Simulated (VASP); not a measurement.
# MgS (Imm2) in VASP: a series of runs, part 2 of 2

VASP 6.6.1. The steps go on from the part before.

## 3. Single point, LDA

Contents of INCAR:

```
PREC = Accurate ; ENCUT = 600
EDIFF = 1E-6 ; ISMEAR = 0
SIGMA = 0.02 ; LREAL = F
LASPH = T ; NELM = 120
ALGO = Normal ; ISIF = 2
LWAVE = F ; LCHARG = F
NBANDS = 16 ; GGA_COMPAT = F
```

Contents of KPOINTS:

```
regular mesh
0
Gamma
  6 4 6
```

Contents of POSCAR:

```
MgS
1.0
    3.9416706106      0.0000000000      0.0000000000
    0.0000000000      5.5743640360      0.0000000000
    0.0000000000      0.0000000000      3.9689371725
Mg S
2 2
Direct
    0.0000000000      0.0006962006      0.0000000000
    0.5000000000      0.5006962006      0.5000000000
    0.0000000000      0.2493037994      0.5000000000
    0.5000000000      0.7493037994      0.0000000000
```

Potentials or basis: VASP PAW LDA potentials, release 64 (Mg, S).

The run is started by

```sh
cat potpaw_LDA.64/Mg/POTCAR potpaw_LDA.64/S/POTCAR > POTCAR
mpirun -np 1 vasp_std > vasp.out
```

OUTCAR:

```text
PREC = Accurate
   ENCUT = 600
   EDIFF = 1E-6
   ISMEAR = 0
   LREAL = F
   LASPH = T
   NELM = 120
   ISIF = 2

 ion  position               nearest neighbor table
   1  0.000  0.001  0.000-   4 2.42   4 2.42   3 2.42   3 2.42
   2  0.500  0.501  0.500-   3 2.42   3 2.42   4 2.42   4 2.42
   3  0.000  0.249  0.500-   2 2.42   2 2.42   1 2.42   1 2.42
   4  0.500  0.749  0.000-   1 2.42   1 2.42   2 2.42   2 2.42

  LATTYP: Found a simple orthorhombic cell.
 ALAT       =     3.9416706106
 B/A-ratio  =     1.0069175141
 C/A-ratio  =     1.4142135624

  Lattice vectors:

 A1 = (  -3.9416706106,   0.0000000000,   0.0000000000)
 A2 = (   0.0000000000,   0.0000000000,   3.9689371725)
 A3 = (   0.0000000000,   5.5743640360,   0.0000000000)

Analysis of symmetry for initial positions (statically):
=====================================================================
 Subroutine PRICEL returns following result:

  LATTYP: Found a body centered orthorhombic cell.
 ALAT       =     3.9416706106
 B/A-ratio  =     1.0069175141
 C/A-ratio  =     1.4142135624
[... 192 lines left out ...]

 val. band max:        1.1694658745   @ k =   0.0000   0.0000   0.0000
 cond. band min:       4.5450669452   @ k =   0.0000   0.0000   0.0000
 fundamental gap:      3.3756010707
 Fermi energy:         1.2905897441

 k-point     1 :       0.0000    0.0000    0.0000
  band No.  band energies     occupation
      1     -10.2232      2.00000
      2      -9.2072      2.00000
      3      -1.8376      2.00000
      4       0.0019      2.00000
      5       0.0650      2.00000
      6       1.1265      2.00000
[... 433 lines left out ...]
      3      -2.0218      2.00000
      4      -2.0218      2.00000
      5       0.2086      2.00000
      6       0.2086      2.00000
[... 8 lines left out ...]
     15      10.1303      0.00000
     16      10.1303      0.00000

 [... further k-points ...]

------------------------ aborting loop because EDIFF is reached ----------------------------------------

  FORCE on cell =-STRESS in cart. coord.  units (eV):
  Direction    XX          YY          ZZ          XY          YZ          ZX
  --------------------------------------------------------------------------------------
  -------------------------------------------------------------------------------------
  Total        0.0393710     -0.0386383     -0.1755936      0.0000000      0.0000000      0.0000000
  in kB        0.7233307     -0.7098689     -3.2260364      0.0000000      0.0000000      0.0000000
  external PRESSURE =      -1.0708582 kB  Pullay stress =       0.0000000 kB

 VOLUME and BASIS-vectors are now :
 -----------------------------------------------------------------------------
  energy-cutoff  :      600.00
  volume of cell :       87.21
      direct lattice vectors                 reciprocal lattice vectors
     3.941670611  0.000000000  0.000000000     0.253699535  0.000000000  0.000000000
     0.000000000  5.574364036  0.000000000     0.000000000  0.179392661  0.000000000
     0.000000000  0.000000000  3.968937172     0.000000000  0.000000000  0.251956621

 POSITION                                       TOTAL-FORCE (eV/Angst)
 -----------------------------------------------------------------------------------
      0.00000      0.00388      0.00000        -0.000000      0.000295     -0.000000
      1.97084      2.79106      1.98447        -0.000000      0.000295     -0.000000
      0.00000      1.38971      1.98447        -0.000000     -0.000295      0.000000
      1.97084      4.17689      0.00000         0.000000     -0.000295      0.000000
 -----------------------------------------------------------------------------------
    total drift:                                0.000000      0.000100      0.000000

  FREE ENERGIE OF THE ION-ELECTRON SYSTEM (eV)
  ---------------------------------------------------
  free  energy   TOTEN  =       -18.7873467195 eV

  energy  without entropy=      -18.7873467195  energy(sigma->0) =      -18.78734672
```

OSZICAR:

```text
N       E                     dE             d eps       ncg     rms          rms(c)
DAV:   1     0.648703935305E+02    0.64870E+02   -0.66439E+03  1536   0.904E+02
DAV:   2    -0.136239637085E+02   -0.78494E+02   -0.71668E+02  2224   0.147E+02
DAV:   3    -0.198302948546E+02   -0.62063E+01   -0.61823E+01  2128   0.436E+01
DAV:   4    -0.199031582357E+02   -0.72863E-01   -0.72854E-01  1856   0.577E+00
DAV:   5    -0.199044598593E+02   -0.13016E-02   -0.13016E-02  2136   0.779E-01    0.586E+00
DAV:   6    -0.189011809882E+02    0.10033E+01   -0.14925E+00  1592   0.561E+00    0.439E+00
DAV:   7    -0.187969171607E+02    0.10426E+00   -0.32471E-01  1784   0.265E+00    0.312E+00
DAV:   8    -0.187907112906E+02    0.62059E-02   -0.34941E-02  1688   0.104E+00    0.188E+00
DAV:   9    -0.187873016977E+02    0.34096E-02   -0.60634E-03  1792   0.429E-01    0.386E-01
DAV:  10    -0.187873412771E+02   -0.39579E-04   -0.30937E-04  1968   0.848E-02    0.137E-01
DAV:  11    -0.187873475035E+02   -0.62264E-05   -0.53034E-05  1872   0.365E-02    0.550E-02
DAV:  12    -0.187873467195E+02    0.78394E-06   -0.38544E-06  1816   0.100E-02
   1 F= -.18787347E+02 E0= -.18787347E+02  d E =-.923407E-20
```

stdout:

```text
POSCAR found type information on POSCAR MgS
 POSCAR found :  2 types and       4 ions
 scaLAPACK will be used
 LDA part: xc-table for (Slater(with rela. corr.)+CA(PZ))
 , standard interpolation
 POSCAR, INCAR and KPOINTS ok, starting setup
 FFT: planning ... GRIDC
 FFT: planning ... GRID_SOFT
 FFT: planning ... GRID
 WAVECAR not read
 entering main loop
```

Run time: 68 s. Hardware: 1 thread of Intel Xeon 8481C, shared host; peak memory 0.22 GiB.

Results:

```yaml
Free_energy: -18.7873 eV
Pressure: -0.1 GPa
Band_gap_on_the_k_mesh: 3.38 eV
```

Stress tensor (GPa, compression positive):
```
 0.07  0.00  0.00
 0.00 -0.07  0.00
 0.00  0.00 -0.32
```

A k mesh can miss the band edges.
